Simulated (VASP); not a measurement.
# Ta (P-1) in VASP: a series of runs

Ta is run at these levels: r2SCAN; tasks: relaxation of cell and atoms, single point.

All numbers are computed with VASP 6.6.1; they aren't measurements. Logs are shortened: lines on timing, memory, paths and dates and some standing lists are left out, and cuts for length are marked.

## 1. The cell of the first run

The typed cell holds 1 atom: a = 2.878 Å, b = 2.876 Å, c = 2.867 Å, α = 107.90°, β = 109.43°, γ = 112.18°.

## 2. Relaxation of cell and atoms, r2SCAN, target pressure 30 GPa, at which the enthalpy is minimised

Input file POSCAR:

```
Ta
1.0
   -1.7138403400      1.6638007000      1.6059510000
    1.6932035700     -1.6823021200      1.6038156500
    1.6862236500      1.6546854300     -1.6244524300
Ta
1
Direct
    0.0000000000      0.0000000000      0.0000000000
```

Input file INCAR.step1:

```
PREC = Accurate
ENCUT = 600
ISMEAR = -1
SIGMA = 0.05
LREAL = F
LASPH = T
NELM = 60
GGA = PE
ALGO = Normal
EDIFF = 1E-4
LWAVE = T
LCHARG = F
```

Input file INCAR.step2:

```
PREC = Accurate
ENCUT = 600
EDIFF = 1E-6
ISMEAR = -1
SIGMA = 0.05
LREAL = F
LASPH = T
NELM = 60
ALGO = Normal
ISIF = 3
LWAVE = F
LCHARG = F
METAGGA = R2SCAN
LMIXTAU = T
IBRION = 2
NSW = 60
EDIFFG = -0.01
PSTRESS = 300.0
ISTART = 1
```

Input file KPOINTS:

```
regular mesh
0
Gamma
  11 11 11
```

Potentials or basis: VASP PAW PBE potentials, release 64 (Ta_pv).

Started as:

```bash
> cat potpaw_PBE.64/Ta_pv/POTCAR > POTCAR
> cp INCAR.step1 INCAR
> mpirun -np 1 vasp_std > vasp.out
> cp INCAR.step2 INCAR
> mpirun -np 1 vasp_std > vasp.out
```

OUTCAR:

```text
PREC = Accurate
   ENCUT = 600
   EDIFF = 1E-6
   ISMEAR = -1
   LREAL = F
   LASPH = T
   NELM = 60
   ISIF = 3
   METAGGA = R2SCAN
   IBRION = 2
   NSW = 60
   EDIFFG = -0.01
   PSTRESS = 300.0
   ISTART = 1

 ion  position               nearest neighbor table
   1  0.000  0.000  0.000-

  LATTYP: Found a triclinic cell.
 ALAT       =     7.5788318559
 B/A-ratio  =     0.6300958834
 C/A-ratio  =     0.3723719488
 COS(alpha) =     0.0145807528
 COS(beta)  =     0.2687105150
 COS(gamma) =     0.9507840636

  Lattice vectors:

 A1 = (  -6.7864711300,   3.3737195100,   0.0227721300)
 A2 = (  -3.4070439100,   3.3461028200,   0.0021353500)
 A3 = (  -1.6655868800,  -1.6361840100,  -1.5853142200)

Analysis of symmetry for initial positions (statically):
=====================================================================
 Subroutine PRICEL returns:
 Original cell was already a primitive cell.

 Routine SETGRP: Setting up the symmetry group for a
 triclinic supercell.

 Subroutine GETGRP returns: Found  2 space group operations
 (whereof  2 operations were pure point group operations)
 out of a pool of  2 trial point group operations.

The static configuration has the point symmetry S_2 .

Analysis of symmetry for dynamics (positions and initial velocities):
=====================================================================
 Subroutine PRICEL returns:
 Original cell was already a primitive cell.

 Routine SETGRP: Setting up the symmetry group for a
 triclinic supercell.

 Subroutine GETGRP returns: Found  2 space group operations
 (whereof  2 operations were pure point group operations)
 out of a pool of  2 trial point group operations.

The dynamic configuration has the point symmetry S_2 .

 Subroutine INISYM returns: Found  2 space group operations
 (whereof  2 operations are pure point group operations),
 and found     1 'primitive' translations

----------------------------------------------------------------------------------------

                                     Primitive cell

  volume of cell :      17.9956

  direct lattice vectors                    reciprocal lattice vectors
    -1.713840340  1.663800700  1.605951000     0.004390489  0.303125632  0.313324603
     1.693203570 -1.682302120  1.603815650     0.297857019  0.004226569  0.313488522
     1.686223650  1.654685430 -1.624452430     0.298413576  0.303846108  0.003670010

  length of vectors
     2.878291176  2.875639649  2.867085588     0.435977903  0.432448519  0.425895044

  position of ions in fractional coordinates (direct lattice)
     0.000000000  0.000000000  0.000000000

  ion indices of the primitive-cell ions
   primitive index   ion index
                 1           1

----------------------------------------------------------------------------------------

 KPOINTS: regular mesh

Automatic generation of k-mesh.
 Grid dimensions read from file:
 generate k-points for:   11   11   11

 Generating k-lattice:

  Cartesian coordinates                     Fractional coordinates (reciprocal lattice)
     0.000399135  0.027556876  0.028484055     0.090909091  0.000000000 -0.000000000
     0.027077911  0.000384234  0.028498957     0.000000000  0.090909091 -0.000000000
     0.027128507  0.027622373  0.000333637     0.000000000  0.000000000  0.090909091

  Length of vectors
     0.039634355  0.039313502  0.038717731

  Shift w.r.t. Gamma in fractional coordinates (k-lattice)
     0.000000000  0.000000000  0.000000000

 Subroutine IBZKPT returns following result:
 ===========================================

 Found    666 irreducible k-points:

 Following reciprocal coordinates:
            Coordinates               Weight
  0.000000  0.000000  0.000000      1.000000
  0.090909 -0.000000  0.000000      2.000000
  0.181818 -0.000000  0.000000      2.000000
  0.272727  0.000000  0.000000      2.000000
  0.363636  0.000000  0.000000      2.000000
  0.454545  0.000000  0.000000      2.000000
[... 16 lines left out ...]
  0.454545  0.181818  0.000000      2.000000
 -0.454545  0.181818 -0.000000      2.000000
 [... further k-points ...]
   k-points           NKPTS =    666   k-points in BZ     NKDIM =    666   number of bands    NBANDS=      9
   number of dos      NEDOS =    301   number of ions     NIONS =      1
   total plane-waves  NPLWV =  13824
   dimension x,y,z NGX =    24 NGY =   24 NGZ =   24
   dimension x,y,z NGXF=    48 NGYF=   48 NGZF=   48
   ions per type =               1
   NGX,Y,Z   is equivalent  to a cutoff of  13.86, 13.87, 13.92 a.u.
   NGXF,Y,Z  is equivalent  to a cutoff of  27.72, 27.75, 27.83 a.u.
 SYSTEM =  unknown system
   PREC   = accura    normal or accurate (medium, high low for compatibility)
   ISTART =      1    job   : 0-new  1-cont  2-samecut
   ICHARG =      0    charge: 1-file 2-atom 10-const
   ISPIN  =      1    spin polarized calculation?
   LNONCOLLINEAR =      F non collinear calculations
   LSORBIT =      F    spin-orbit coupling
   LASPH  =      T    aspherical Exc in radial PAW
   ENCUT  =  600.0 eV  44.10 Ry    6.64 a.u.   5.75  5.74  5.73*2*pi/ulx,y,z
   NELM   =     60;   NELMIN=  2; NELMDL=  0     # of ELM steps
   EDIFF  = 0.1E-05   stopping-criterion for ELM
   LREAL  =      F    real-space projection
   EDIFFG = -.1E-01   stopping-criterion for IOM
   NSW    =     60    number of steps for IOM
   IBRION =      2    ionic relax: 0-MD 1-quasi-New 2-CG
   NFREE  =      1    steps in history (QN), initial steepest desc. (CG)
   ISIF   =      3    stress and relaxation
   ISYM   =      2    0-nonsym 1-usesym 2-fastsym
   POTIM  = 0.5000    time-step for ionic-motion
   TEBEG  =    0.0;   TEEND  =   0.0 temperature during run
   PSTRESS=  300.0 pullay stress
   NELECT =      11.0000    total number of electrons
   NUPDOWN=      -1.0000    fix difference up-down
   EMIN   =  10.00;   EMAX   =-10.00  energy-range for DOS
   EFERMI =   0.00;   METHOD = LEGACY
   ISMEAR =    -1;   SIGMA  =   0.05  broadening in eV -4-tet -1-fermi 0-gaus
   EFERMI_NEDOS =   21; number of points for ismear=-14 and -15
   IALGO  =     38    algorithm
   IMIX   =      4    mixing-type and parameters
     AMIX     =   0.40;   BMIX     =  1.00
     AMIX_MAG =   1.60;   BMIX_MAG =  1.00
  volume/ion in A,a.u.               =      18.00       121.44
  Fermi-wavevector in a.u.,A,eV,Ry     =   1.389368  2.625524 26.263898  1.930342
  Thomas-Fermi vector in A             =   2.513405
   LORBIT       =      0    0 simple, 1 ext, 2 COOP (PROOUT), +10 PAW based schemes
   METAGGA = R2SCAN    functional components
   LHFCALC =     F    Hartree Fock is set to
   AEXX    =    0.0000 exact exchange contribution
   IVDW    =     0    specifies the selected vdW correction
   LEPSILON=     F    determine dielectric tensor
   LRPA    =     F    only Hartree local field effects (RPA)
 conjugate gradient relaxation of ions
 non-spin polarized calculation
  energy-cutoff  :      600.00
  volume of cell :       18.00
 maximum number of plane-waves:       612
   NGX = 11   NGY = 11   NGZ = 11

--------------------------------------- Ionic step        1  -------------------------------------------

 number of electron      11.0000001 magnetization

 Free energy of the ion-electron system (eV)
  ---------------------------------------------------
  ext. energy  EPLUGINS =         0.00000000
  ---------------------------------------------------
  free energy    TOTEN  =       -48.57492590 eV

  energy without entropy =      -48.56493482  energy(sigma->0) =      -48.56993036

------------------------ aborting loop because EDIFF is reached ----------------------------------------

  FORCE on cell =-STRESS in cart. coord.  units (eV):
  Direction    XX          YY          ZZ          XY          YZ          ZX
  --------------------------------------------------------------------------------------
  -------------------------------------------------------------------------------------
  Total       -0.1317060      0.0593061      0.4576350      0.1723705      0.0750050      0.0957388
  in kB      -11.7260139      5.2801226     40.7440359     15.3464465      6.6778213      8.5237915
  external PRESSURE =    -288.5672851 kB  Pullay stress =     300.0000000 kB
[... 22 lines left out ...]
  enthalpy is  TOTEN    =       -45.2053407153 eV   P V=        3.3695851824

--------------------------------------- Ionic step        2  -------------------------------------------

 number of electron      11.0000000 magnetization

 E-fermi :  10.7578     XC(G=0): -17.0344

 val. band max:       10.7554985868   @ k =   0.2727   0.3636   0.0909
 cond. band min:      10.7580592878   @ k =   0.3636   0.2727   0.2727
 fundamental gap:      0.0025607010
 Fermi energy:        10.7578062459

 k-point     1 :       0.0000    0.0000    0.0000
  band No.  band energies     occupation
      1     -21.7507      2.00000
      2     -21.7168      2.00000
      3     -21.7098      2.00000
      4       0.9127      2.00000
      5      10.3820      1.99891
      6      10.6369      1.83650
      7      10.8253      0.41183
      8      15.9508      0.00000
      9      16.4987      0.00000
[... 265 lines left out ...]
 k-point    24 :      -0.4545    0.1818   -0.0000
  band No.  band energies     occupation
      1     -26.2116      2.00000
      2     -23.7061      2.00000
      3     -22.3032      2.00000
      4       4.9493      2.00000
      5       7.3199      2.00000
      6      10.9358      0.05534
      7      15.5944      0.00000
      8      18.7217      0.00000
      9      23.6192      0.00000

 [... further k-points ...]

------------------------ aborting loop because EDIFF is reached ----------------------------------------

  FORCE on cell =-STRESS in cart. coord.  units (eV):
  Direction    XX          YY          ZZ          XY          YZ          ZX
  --------------------------------------------------------------------------------------
  -------------------------------------------------------------------------------------
  Total       17.6692268     17.8501607     18.2991737     -0.0521523      0.0549549      0.0275554
  in kB     2621.1193612   2647.9597864   2714.5680557     -7.7364709      8.1522218      4.0876685
  external PRESSURE =    2361.2157344 kB  Pullay stress =     300.0000000 kB
[... 53 lines left out ...]
  FREE ENERGIE OF THE ION-ELECTRON SYSTEM (eV)
  ---------------------------------------------------
  free  energy   TOTEN  =       -48.4601491997 eV

  energy  without entropy=      -48.4521680451  energy(sigma->0) =      -48.45615862

  enthalpy is  TOTEN    =       -45.3901057564 eV   P V=        3.0700434433

[... ionic steps 4 to 9 ...]

--------------------------------------- Ionic step       10  -------------------------------------------

 number of electron      11.0000001 magnetization

------------------------ aborting loop because EDIFF is reached ----------------------------------------

  FORCE on cell =-STRESS in cart. coord.  units (eV):
  Direction    XX          YY          ZZ          XY          YZ          ZX
  --------------------------------------------------------------------------------------
  -------------------------------------------------------------------------------------
  Total        2.9407312      2.9386543      2.9768043     -0.0283623     -0.0124090     -0.0373649
  in kB      292.4171836    292.2106627    296.0041794     -2.8202551     -1.2339119     -3.7154513
  external PRESSURE =      -6.4559914 kB  Pullay stress =     300.0000000 kB
[... 59 lines left out ...]
  enthalpy is  TOTEN    =       -45.4076401465 eV   P V=        3.0026503449

--------------------------------------- Ionic step       12  -------------------------------------------

 number of electron      11.0000001 magnetization

 Free energy of the ion-electron system (eV)
  ---------------------------------------------------
  ext. energy  EPLUGINS =         0.00000000
  ---------------------------------------------------
  free energy    TOTEN  =       -48.41883917 eV

  energy without entropy =      -48.41378744  energy(sigma->0) =      -48.41631330

 E-fermi :   6.2704     XC(G=0): -14.4465

 val. band max:        6.2001177197   @ k =  -0.4545  -0.4545   0.0909
 cond. band min:       6.3535951602   @ k =  -0.1818   0.0909   0.2727
 fundamental gap:      0.1534774406
 Fermi energy:         6.2703991425

 k-point     1 :       0.0000    0.0000    0.0000
  band No.  band energies     occupation
      1     -27.4714      2.00000
      2     -27.4706      2.00000
      3     -27.4705      2.00000
      4      -2.4635      2.00000
      5       7.0970      0.00000
      6       7.1010      0.00000
      7       7.1052      0.00000
      8      10.9968      0.00000
      9      11.0045      0.00000
[... 265 lines left out ...]
 k-point    24 :      -0.4545    0.1818   -0.0000
  band No.  band energies     occupation
      1     -28.9152      2.00000
      2     -28.0819      2.00000
      3     -27.6269      2.00000
      4       2.2639      2.00000
      5       4.6691      2.00000
      6       5.7403      1.99995
      7      10.3323      0.00000
      8      12.1345      0.00000
      9      14.7557      0.00000

 [... further k-points ...]

------------------------ aborting loop because EDIFF is reached ----------------------------------------

  FORCE on cell =-STRESS in cart. coord.  units (eV):
  Direction    XX          YY          ZZ          XY          YZ          ZX
  --------------------------------------------------------------------------------------
  -------------------------------------------------------------------------------------
  Total        3.0179649      3.0085707      3.0076073     -0.0021696     -0.0035593     -0.0016287
  in kB      300.7018159    299.7658016    299.6698099     -0.2161762     -0.3546349     -0.1622780
  external PRESSURE =       0.0458091 kB  Pullay stress =     300.0000000 kB
[... 16 lines left out ...]
  FREE ENERGIE OF THE ION-ELECTRON SYSTEM (eV)
  ---------------------------------------------------
  free  energy   TOTEN  =       -48.4188391682 eV

  energy  without entropy=      -48.4137874354  energy(sigma->0) =      -48.41631330

  enthalpy is  TOTEN    =       -45.4079179876 eV   P V=        3.0109211806

 reached required accuracy - stopping structural energy minimisation
```

Wall time 60 min (1 thread of Intel Xeon 8259CL, shared host); peak memory 0.31 GiB.

Results:

* Free energy: -48.4188 eV
* Relaxed volume: 16.08 Å³/atom
* Relaxed cell: a = 2.754 Å, b = 2.754 Å, c = 2.754 Å, α = 109.49°, β = 109.46°, γ = 109.46°
* Space group after relaxing (to 0.1 Å): Im-3m (No. 229)
* Energy change on relaxing (the run minimises the enthalpy): +156.1 meV/atom
* Ionic steps: 12
* Pressure after relaxing: 30.0 GPa
* Band gap on the k mesh: zero (an odd number of electrons rules out a gap without spin polarisation)

Stress tensor (GPa, compression positive):
```
30.07 -0.02 -0.02
-0.02 29.98 -0.04
-0.02 -0.04 29.97
```

The path:
```tsv
step	energy change (eV)	largest force (eV/Å)	pressure (GPa)	volume (Å³)
1	0.0000	0.0000	1.14	18.00
2	4.0725	0.0000	266.12	10.80
3	0.1148	0.0000	24.20	16.40
4	0.1539	0.0000	28.68	16.16
5	0.1693	0.0000	30.31	16.07
6	0.1622	0.0000	30.52	16.05
7	0.1635	0.0000	30.73	16.04
8	0.1628	0.0000	30.66	16.05
9	0.1372	0.0000	27.90	16.19
10	0.1502	0.0000	29.35	16.11
11	0.1646	0.0000	30.91	16.04
12	0.1561	0.0000	30.00	16.08
```

Final structure:
```xyz
1
Lattice="-1.5897 1.5902 1.5902 1.5896 -1.5900 1.5903 1.5898 1.5903 -1.5898" Properties=species:S:1:pos:R:3 pbc="T T T"
Ta    0.0000    0.0000    0.0000
```

Levels at points of the mesh, in eV from the Fermi level:
| k point | band 4 | band 5 | band 6 | band 7 | band 8 | band 9 |
| --- | --- | --- | --- | --- | --- | --- |
| (0.00, 0.00, 0.00) | -8.73 | 0.83 | 0.83 | 0.83 | 4.73 | 4.73 |

Caveat: the cell is relaxed towards a set pressure, so the run minimises the enthalpy, not the energy; the PAW data sets were made with another functional, which shifts forces and pressure a little; spin-orbit coupling is left out, which moves the levels of the heavy elements.

[end of part 1 of 2]

The gap in the log of VASP goes by the Fermi energy; the results here count the filled bands.